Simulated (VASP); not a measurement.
# CaBC in VASP: further runs

The runs below take CaBC through single point, with PBE.

Program: VASP 6.6.1. These are calculated values, not measurements. Logs are shortened: lines on timing, memory, paths and dates and some standing lists are left out, and cuts for length are marked.

### Step 1. The cell of the first run

It takes space group P6_3/mmc (No. 194, hexagonal). Conventional cell: a = 2.967 Å, b = 2.967 Å, c = 8.205 Å, α = 90.00°, β = 90.00°, γ = 120.00°. Within 3.5 Å of Ca (site symmetry -3m) lie 6 C at 2.67 Å and 6 B at 2.67 Å and 6 Ca at 2.97 Å. Within 2.3 Å of C (site symmetry -6m2) lie 3 B at 1.71 Å. Within 2.3 Å of B (site symmetry -6m2) lie 3 C at 1.71 Å.

### Step 2. Single point, PBE

Input file INCAR:

```
SYSTEM = CaBC
ALGO     = Normal         ! electronic algorithm
EDIFF    = 1E-6           ! SCF threshold, eV
ENCUT    = 520            ! plane-wave cutoff, eV
GGA      = PE             ! functional
ISIF     = 2              ! what is computed and relaxed
ISMEAR   = -1             ! smearing method
LASPH    = .True.         ! aspherical terms in the spheres
LCHARG   = .False.        ! write CHGCAR
LREAL    = .False.        ! projectors in reciprocal space
LWAVE    = .False.        ! write WAVECAR
NBANDS   = 26             ! bands
NELM     = 100            ! most SCF steps
PREC     = Accurate       ! precision mode
SIGMA    = 0.05           ! smearing width, eV
```

Input file KPOINTS:

```
k-points
0
Gamma
  10 10 4
  0 0 0
```

Input file POSCAR:

```
CaBC
1.0
    2.9667538568      0.0000000000      0.0000000000
   -1.4833769284      2.5692842067      0.0000000000
    0.0000000000      0.0000000000      8.2054140000
Ca C B
2 2 2
Direct
    0.0000000000      0.0000000000      0.5000000000
    0.0000000000      0.0000000000      0.0000000000
    0.3333333333      0.6666666667      0.2500000000
    0.6666666667      0.3333333333      0.7500000000
    0.3333333333      0.6666666667      0.7500000000
    0.6666666667      0.3333333333      0.2500000000
```

Potentials or basis: VASP PAW PBE potentials, release 64 (Ca_sv, C, B).

Command:

```sh
> cat potpaw_PBE.64/Ca_sv/POTCAR potpaw_PBE.64/C/POTCAR potpaw_PBE.64/B/POTCAR > POTCAR
> mpirun -np 1 vasp_std > vasp.out
```

OUTCAR:

```text
SYSTEM = CaBC
   EDIFF = 1E-6
   ENCUT = 520
   GGA = PE
   ISIF = 2
   ISMEAR = -1
   LASPH = .True.
   LREAL = .False.
   NELM = 100
   PREC = Accurate

 ion  position               nearest neighbor table
   1  0.000  0.000  0.500-   5 2.67   6 2.67   5 2.67   6 2.67   6 2.67   5 2.67
   2  0.000  0.000  0.000-   5 2.67   6 2.67   5 2.67   6 2.67   6 2.67   5 2.67
   3  0.333  0.667  0.250-   6 1.71   6 1.71   6 1.71
   4  0.667  0.333  0.750-   5 1.71   5 1.71   5 1.71
   5  0.333  0.667  0.750-   4 1.71   4 1.71   4 1.71   1 2.67   2 2.67   2 2.67   1 2.67   2 2.67
                             1 2.67
   6  0.667  0.333  0.250-   3 1.71   3 1.71   3 1.71   1 2.67   2 2.67   1 2.67   2 2.67   1 2.67
                             2 2.67

  LATTYP: Found a hexagonal cell.
 ALAT       =     2.9667538568
 C/A-ratio  =     2.7657886013

  Lattice vectors:

 A1 = (   2.9667538568,   0.0000000000,   0.0000000000)
 A2 = (  -1.4833769284,   2.5692842067,   0.0000000000)
 A3 = (   0.0000000000,   0.0000000000,   8.2054140000)

Analysis of symmetry for initial positions (statically):
=====================================================================
 Subroutine PRICEL returns:
 Original cell was already a primitive cell.

 Routine SETGRP: Setting up the symmetry group for a
 hexagonal supercell.

 Subroutine GETGRP returns: Found 24 space group operations
 (whereof 12 operations were pure point group operations)
 out of a pool of 24 trial point group operations.

The static configuration has the point symmetry D_3d.
 The point group associated with its full space group is D_6h.

Analysis of symmetry for dynamics (positions and initial velocities):
=====================================================================
 Subroutine PRICEL returns:
 Original cell was already a primitive cell.

 Routine SETGRP: Setting up the symmetry group for a
 hexagonal supercell.

 Subroutine GETGRP returns: Found 24 space group operations
 (whereof 12 operations were pure point group operations)
 out of a pool of 24 trial point group operations.

The dynamic configuration has the point symmetry D_3d.
 The point group associated with its full space group is D_6h.

 Subroutine INISYM returns: Found 24 space group operations
 (whereof 12 operations are pure point group operations),
 and found     1 'primitive' translations

----------------------------------------------------------------------------------------

                                     Primitive cell

  volume of cell :      62.5452

  direct lattice vectors                    reciprocal lattice vectors
     2.966753857  0.000000000  0.000000000     0.337068745  0.194606731  0.000000000
    -1.483376928  2.569284207  0.000000000     0.000000000  0.389213462  0.000000000
     0.000000000  0.000000000  8.205414000     0.000000000  0.000000000  0.121870755

  length of vectors
     2.966753857  2.966753857  8.205414000     0.389213462  0.389213462  0.121870755

  position of ions in fractional coordinates (direct lattice)
     0.000000000  0.000000000  0.500000000
     0.000000000  0.000000000  0.000000000
     0.333333333  0.666666667  0.250000000
     0.666666667  0.333333333  0.750000000
     0.333333333  0.666666667  0.750000000
     0.666666667  0.333333333  0.250000000

  ion indices of the primitive-cell ions
   primitive index   ion index
                 1           1
                 2           2
                 3           3
                 4           4
                 5           5
                 6           6

----------------------------------------------------------------------------------------

 KPOINTS: k-points

Automatic generation of k-mesh.
 Grid dimensions read from file:
 generate k-points for:   10   10    4

 Generating k-lattice:

  Cartesian coordinates                     Fractional coordinates (reciprocal lattice)
     0.033706875  0.019460673  0.000000000     0.100000000 -0.000000000  0.000000000
     0.000000000  0.038921346  0.000000000     0.000000000  0.100000000  0.000000000
     0.000000000  0.000000000  0.030467689     0.000000000  0.000000000  0.250000000

  Length of vectors
     0.038921346  0.038921346  0.030467689

  Shift w.r.t. Gamma in fractional coordinates (k-lattice)
     0.000000000  0.000000000  0.000000000

 Subroutine IBZKPT returns following result:
 ===========================================

 Found     42 irreducible k-points:

 Following reciprocal coordinates:
            Coordinates               Weight
  0.000000  0.000000  0.000000      1.000000
  0.100000  0.000000  0.000000      6.000000
  0.200000  0.000000  0.000000      6.000000
  0.300000  0.000000  0.000000      6.000000
  0.400000  0.000000  0.000000      6.000000
  0.500000 -0.000000  0.000000      3.000000
[... 16 lines left out ...]
  0.300000  0.100000  0.250000     24.000000
  0.400000  0.100000  0.250000     24.000000
 [... further k-points ...]
   k-points           NKPTS =     42   k-points in BZ     NKDIM =     42   number of bands    NBANDS=     26
   number of dos      NEDOS =    301   number of ions     NIONS =      6
   total plane-waves  NPLWV =  36864
   dimension x,y,z NGX =    24 NGY =   24 NGZ =   64
   dimension x,y,z NGXF=    48 NGYF=   48 NGZF=  128
   ions per type =               2   2   2
   NGX,Y,Z   is equivalent  to a cutoff of  13.45, 13.45, 12.97 a.u.
   NGXF,Y,Z  is equivalent  to a cutoff of  26.90, 26.90, 25.93 a.u.
 SYSTEM =  CaBC
   PREC   = accura    normal or accurate (medium, high low for compatibility)
   ISTART =      0    job   : 0-new  1-cont  2-samecut
   ICHARG =      2    charge: 1-file 2-atom 10-const
   ISPIN  =      1    spin polarized calculation?
   LNONCOLLINEAR =      F non collinear calculations
   LSORBIT =      F    spin-orbit coupling
   LASPH  =      T    aspherical Exc in radial PAW
   ENCUT  =  520.0 eV  38.22 Ry    6.18 a.u.   5.52  5.52 15.26*2*pi/ulx,y,z
   NELM   =    100;   NELMIN=  2; NELMDL= -5     # of ELM steps
   EDIFF  = 0.1E-05   stopping-criterion for ELM
   LREAL  =      F    real-space projection
   EDIFFG = 0.1E-04   stopping-criterion for IOM
   NSW    =      0    number of steps for IOM
   IBRION =     -1    ionic relax: 0-MD 1-quasi-New 2-CG
   NFREE  =      0    steps in history (QN), initial steepest desc. (CG)
   ISIF   =      2    stress and relaxation
   ISYM   =      2    0-nonsym 1-usesym 2-fastsym
   POTIM  = 0.5000    time-step for ionic-motion
   TEBEG  =    0.0;   TEEND  =   0.0 temperature during run
   PSTRESS=    0.0 pullay stress
   NELECT =      34.0000    total number of electrons
   NUPDOWN=      -1.0000    fix difference up-down
   EMIN   =  10.00;   EMAX   =-10.00  energy-range for DOS
   EFERMI =   0.00;   METHOD = LEGACY
   ISMEAR =    -1;   SIGMA  =   0.05  broadening in eV -4-tet -1-fermi 0-gaus
   EFERMI_NEDOS =   21; number of points for ismear=-14 and -15
   IALGO  =     38    algorithm
   IMIX   =      4    mixing-type and parameters
     AMIX     =   0.40;   BMIX     =  1.00
     AMIX_MAG =   1.60;   BMIX_MAG =  1.00
  volume/ion in A,a.u.               =      10.42        70.35
  Fermi-wavevector in a.u.,A,eV,Ry     =   1.336092  2.524848 24.288335  1.785142
  Thomas-Fermi vector in A             =   2.464746
   LORBIT       =      0    0 simple, 1 ext, 2 COOP (PROOUT), +10 PAW based schemes
   GGA     = PE    functional components
   LHFCALC =     F    Hartree Fock is set to
   AEXX    =    0.0000 exact exchange contribution
   IVDW    =     0    specifies the selected vdW correction
   LEPSILON=     F    determine dielectric tensor
   LRPA    =     F    only Hartree local field effects (RPA)
 non-spin polarized calculation
  energy-cutoff  :      520.00
  volume of cell :       62.55
 maximum number of plane-waves:      1724
 NGX is ok and might be reduce to    24
   NGX = 11   NGY = 11   NGZ = 31

 number of electron      34.0000000 magnetization

 Free energy of the ion-electron system (eV)
  ---------------------------------------------------
  ext. energy  EPLUGINS =         0.00000000
  ---------------------------------------------------
  free energy    TOTEN  =       -36.14466640 eV

  energy without entropy =      -36.13047558  energy(sigma->0) =      -36.13757099

 E-fermi :   6.8823     XC(G=0): -11.5878

 val. band max:        6.8731242358   @ k =   0.4000   0.0000   0.0000
 cond. band min:       6.9013317962   @ k =   0.3000   0.2000   0.2500
 fundamental gap:      0.0282075605
 Fermi energy:         6.8823371264

 k-point     1 :       0.0000    0.0000    0.0000
  band No.  band energies     occupation
      1     -33.5017      2.00000
      2     -33.4955      2.00000
      3     -14.9260      2.00000
      4     -14.6404      2.00000
      5     -13.8973      2.00000
      6     -13.8973      2.00000
[... 18 lines left out ...]
     25      12.2246      0.00000
     26      12.4606      0.00000

 k-point     2 :       0.1000    0.0000    0.0000
  band No.  band energies     occupation
      1     -33.4762      2.00000
      2     -33.4701      2.00000
      3     -14.8792      2.00000
      4     -14.6083      2.00000
      5     -14.0562      2.00000
      6     -14.0436      2.00000
[... 18 lines left out ...]
     25      12.4155      0.00000
     26      12.9575      0.00000

 k-point     3 :       0.2000    0.0000    0.0000
  band No.  band energies     occupation
      1     -33.4086      2.00000
      2     -33.4030      2.00000
      3     -14.7550      2.00000
      4     -14.5234      2.00000
      5     -14.4514      2.00000
      6     -14.4248      2.00000
[... 572 lines left out ...]
 k-point    23 :       0.3000    0.1000    0.2500
  band No.  band energies     occupation
      1     -33.2745      2.00000
      2     -33.2712      2.00000
      3     -15.0820      2.00000
      4     -15.0540      2.00000
      5     -14.4862      2.00000
      6     -14.3785      2.00000
[... 18 lines left out ...]
     25      12.8676      0.00000
     26      13.2549      0.00000

 k-point    24 :       0.4000    0.1000    0.2500
  band No.  band energies     occupation
      1     -33.2256      2.00000
      2     -33.2226      2.00000
      3     -15.3019      2.00000
      4     -15.2722      2.00000
      5     -14.3998      2.00000
      6     -14.3135      2.00000
[... 18 lines left out ...]
     25      13.0693      0.00000
     26      13.2904      0.00000

 [... further k-points ...]

------------------------ aborting loop because EDIFF is reached ----------------------------------------

  FORCE on cell =-STRESS in cart. coord.  units (eV):
  Direction    XX          YY          ZZ          XY          YZ          ZX
  --------------------------------------------------------------------------------------
  -------------------------------------------------------------------------------------
  Total       -0.1843973     -0.1843973      0.1976588      0.0000000      0.0000000      0.0000000
  in kB       -4.7235765     -4.7235765      5.0632870      0.0000000      0.0000000      0.0000000
  external PRESSURE =      -1.4612886 kB  Pullay stress =       0.0000000 kB

 VOLUME and BASIS-vectors are now :
 -----------------------------------------------------------------------------
  energy-cutoff  :      520.00
  volume of cell :       62.55
      direct lattice vectors                 reciprocal lattice vectors
     2.966753857  0.000000000  0.000000000     0.337068745  0.194606731  0.000000000
    -1.483376928  2.569284207  0.000000000     0.000000000  0.389213462  0.000000000
     0.000000000  0.000000000  8.205414000     0.000000000  0.000000000  0.121870755

 POSITION                                       TOTAL-FORCE (eV/Angst)
 -----------------------------------------------------------------------------------
      0.00000      0.00000      4.10271         0.000000      0.000000      0.000000
      0.00000      0.00000      0.00000         0.000000      0.000000      0.000000
     -0.00000      1.71286      2.05135        -0.000000      0.000000     -0.000000
      1.48338      0.85643      6.15406         0.000000      0.000000     -0.000000
     -0.00000      1.71286      6.15406        -0.000000      0.000000      0.000000
      1.48338      0.85643      2.05135         0.000000      0.000000     -0.000000
 -----------------------------------------------------------------------------------
    total drift:                               -0.000000      0.000000      0.000000

  FREE ENERGIE OF THE ION-ELECTRON SYSTEM (eV)
  ---------------------------------------------------
  free  energy   TOTEN  =       -36.1446663957 eV

  energy  without entropy=      -36.1304755825  energy(sigma->0) =      -36.13757099
```

It took 70 s on 1 thread of AMD EPYC 7R43 (Zen 3), shared host; peak memory 0.18 GiB.

What came out:

```yaml
Free_energy: -36.1447 eV
Pressure: -0.1 GPa
Band_gap_on_the_k_mesh: zero (band 17 reaches 7.97 eV, above the bottom of band 18 at 5.74 eV)
```

### Step 3. Single point, PBE (atoms moved at random)

Input file INCAR:

```
  ALGO = Normal
  EDIFF = 1E-6
  ENCUT = 520
  GGA = PE
  ISIF = 2
  ISMEAR = -1
  LASPH = T
  LCHARG = F
  LREAL = F
  LWAVE = F
  NBANDS = 26
  NELM = 100
  PREC = Accurate
  SIGMA = 0.05
```

Input file KPOINTS:

```
k-points
0
Gamma
  10 10 4
```

Input file POSCAR:

```
CaBC
1.0
    2.9667538568      0.0000000000      0.0000000000
   -1.4833769284      2.5692842067      0.0000000000
    0.0000000000      0.0000000000      8.2054140000
Ca C B
2 2 2
Direct
   -0.0134660000     -0.0209860000      0.4976200000
   -0.0093820000     -0.0076250000     -0.0074250000
    0.3315440000      0.6641170000      0.2442190000
    0.6678150000      0.3329220000      0.7502410000
    0.3339440000      0.6575560000      0.7469040000
    0.6704270000      0.3410900000      0.2516380000
```

Potentials or basis: VASP PAW PBE potentials, release 64 (Ca_sv, C, B).

Command:

```sh
> cat potpaw_PBE.64/Ca_sv/POTCAR potpaw_PBE.64/C/POTCAR potpaw_PBE.64/B/POTCAR > POTCAR
> mpirun -np 1 vasp_std > vasp.out
```

Run time: 5.7 min. Hardware: 1 thread of AMD EPYC 7R43 (Zen 3), shared host; peak memory 0.39 GiB.

The run converged. Its results:

```
Free energy            : -36.0945 eV
Pressure               : 0.1 GPa
Largest force          : 0.851 eV/Å
Band gap on the k mesh : zero (band 17 reaches 7.94 eV, above the bottom of band 18 at 5.76 eV)
```

Forces in eV/Å, atoms in the order of the input:
```
Ca   0.071  0.308  0.045
Ca   0.122  0.074  0.458
C   -0.009  0.288  0.381
C    0.128 -0.402 -0.297
B   -0.262  0.267  0.074
B   -0.050 -0.534 -0.661
```

Stress tensor (GPa, compression positive):
```
-0.83  0.12  0.07
 0.12  0.38  0.07
 0.07  0.07  0.77
```

Levels at points of the mesh, in eV from the Fermi level:
```
           k point  band 14  band 15  band 16  band 17  band 18  band 19  band 20  band 21
(0.00, 0.00, 0.00)    -1.83    -1.70    -1.41    -0.78     1.43     3.66     3.67     3.81
(0.50, 0.00, 0.00)    -3.77    -3.68    -2.22    -1.98    -0.18     1.51     3.70     3.94
(0.00, 0.50, 0.00)    -3.90    -3.76    -2.30    -1.90    -0.20     1.68     3.77     3.92
(0.50, 0.50, 0.00)    -3.76    -3.65    -2.19    -2.01    -0.18     1.47     3.68     3.94
(0.00, 0.00, 0.50)    -1.89    -1.64    -1.49     0.41     0.52     3.90     3.93     3.98
(0.50, 0.00, 0.50)    -3.89    -3.03    -2.93    -1.20    -1.12     2.09     2.28     4.65
(0.00, 0.50, 0.50)    -4.03    -3.10    -3.03    -1.14    -1.05     2.15     2.33     4.65
(0.50, 0.50, 0.50)    -3.89    -2.98    -2.93    -1.23    -1.12     2.10     2.24     4.66
```

Caveat: the cell differs from its parent crystal (atoms moved at random).
